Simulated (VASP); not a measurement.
Input of a VASP 6.6.1 run:

Contents of INCAR:

```
SYSTEM = SiC
PREC = Accurate
ENCUT = 520
EDIFF = 1E-6
ISMEAR = 0
SIGMA = 0.03
LREAL = .False.
LASPH = .True.
NELM = 120
ALGO = Normal
ISIF = 2
LWAVE = .False.
LCHARG = .True.
GGA = PE
LELF = .True.
LVHAR = .True.
NBANDS = 36
GGA_COMPAT = .False.
```

KPOINTS

```
regular mesh
0
Gamma
  12 12 2
  0 0 0
```

File POSCAR:

```
SiC
1.0
    3.0968546464      0.0000000000      0.0000000000
   -1.5484273232      2.6819547463      0.0000000000
    0.0000000000      0.0000000000     15.1714251637
Si C
6 6
Direct
    0.0000000000      0.0000000000      0.0000000000
    0.3333330000      0.6666670000      0.1666666777
    0.6666670000      0.3333330000      0.3333333554
    0.0000000000      0.0000000000      0.5000000993
    0.3333330000      0.6666670000      0.6666667770
    0.6666670000      0.3333330000      0.8333334547
    0.0000000000      0.0000000000      0.1249999917
    0.3333330000      0.6666670000      0.2916667356
    0.6666670000      0.3333330000      0.4583334133
    0.0000000000      0.0000000000      0.6250000910
    0.3333330000      0.6666670000      0.7916667687
    0.6666670000      0.3333330000      0.9583334464
```

Potentials or basis: VASP PAW PBE potentials, release 64 (Si, C).

Run with:

```bash
$ cat potpaw_PBE.64/Si/POTCAR potpaw_PBE.64/C/POTCAR > POTCAR
$ mpirun -np 1 vasp_std > vasp.out
```

What does it give for the band gap on the k mesh?

1.37 eV.

Estimate the pressure.

0.0 GPa.

Time and hardware: the PBE single point behind this (12 atoms in its input) took 2.9 min (wall time) on one MPI rank of Intel Xeon 8481C. The host was shared with other jobs, which can slow a run.
